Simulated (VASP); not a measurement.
A run of VASP 6.6.1:

Contents of INCAR:

```
SYSTEM = Y
  ALGO = Normal
  EDIFF = 1E-6
  ENCUT = 520
  GGA = CA
  ISIF = 2
  ISMEAR = 1
  LASPH = .TRUE.
  LCHARG = .TRUE.
  LELF = .TRUE.
  LREAL = .FALSE.
  LVHAR = .TRUE.
  LWAVE = .FALSE.
  NBANDS = 18
  NELM = 80
  PREC = Accurate
  SIGMA = 0.01
```

Contents of KPOINTS:

```
k-points
0
G
  10 10 6
  0 0 0
```

File POSCAR:

```
Y
1.0
    3.5392700426      0.0000000000      0.0000000000
   -1.7696350213      3.0650977678      0.0000000000
    0.0000000000      0.0000000000      5.5248319794
Y
2
Direct
    0.3333333333      0.6666666667      0.2500000000
    0.6666666667      0.3333333333      0.7500000000
```

Potentials or basis: VASP PAW LDA potentials, release 64 (Y_sv).

The run is started by

```bash
$ cat potpaw_LDA.64/Y_sv/POTCAR > POTCAR
$ mpirun -np 1 vasp_std > vasp.out
```

Hardware: 1 thread of Intel Xeon 8481C (shared host).

Estimate the wall time of this run.

Wall time 22 s on 1 thread of Intel Xeon 8481C, with other jobs on the host, peak memory 0.2 GiB. Counts: scf iterations 12, k points 56.
